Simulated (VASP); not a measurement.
Runs of VASP 6.6.1 on C. The cells are those of the table. 

| cell | pressure (GPa) | largest force (eV/Å) |
| --- | --- | --- |
| a = 3.650, b = 2.465, c = 9.967 Å, angles 98.3, 85.3, 90.0°, 10 atoms | -3.5 | 3.84 |
| a = 3.650, b = 2.465, c = 10.801 Å, angles 106.6, 72.5, 90.0°, 10 atoms | 6.3 | 7.05 |
| a = 3.650, b = 2.465, c = 11.121 Å, angles 108.3, 69.7, 90.0°, 10 atoms | 5.0 | 4.14 |
| a = 3.650, b = 2.465, c = 11.226 Å, angles 107.0, 71.5, 90.0°, 10 atoms | -3.0 | 5.50 |
| a = 3.650, b = 2.465, c = 12.411 Å, angles 102.4, 77.7, 90.0°, 10 atoms | -1.1 | 2.33 |
| a = 3.650, b = 2.465, c = 10.322 Å, angles 99.2, 83.8, 90.0°, 10 atoms | (b) | 3.55 |
| a = 3.650, b = 2.465, c = 10.102 Å, angles 100.5, 81.9, 90.0°, 10 atoms | (a) | 3.87 |

Alike in all rows: task single point; level PBE+D3(BJ); potentials or basis VASP PAW PBE potentials, release 64 (C); no spin polarisation; k mesh 7 × 11 × 3; cutoff (eV) 520; smearing gaussian 0.05 eV.

**Question.** Estimate the missing entries.

**Answer.** (a) -4.3; (b) -6.6.

Caveats: forces of over 1 eV/Å act on the atoms, so gaps and moduli don't describe the material at rest; the stress differs along the axes, from -10 to -0 GPa (at least some runs); the stress differs along the axes, from 0 to 19 GPa (at least some runs); the stress differs along the axes, from -0 to 13 GPa (at least some runs); the cell stands under tension (at least some runs); the stress differs along the axes, from -16 to -1 GPa (at least some runs); the stress differs along the axes, from -8 to -2 GPa (at least some runs).

Run times: 7 timed runs behind this (PBE+D3(BJ) single point; inputs of 10 atoms) needed 3.6 to 4.6 min of wall time each (median 4 min), on one MPI rank of AMD EPYC 9R14 (Zen 4) or AMD EPYC 9R45 (Zen 5). Launch command: `mpirun -np 1 vasp_std > vasp.out`. The hosts were shared, so the times are rough.
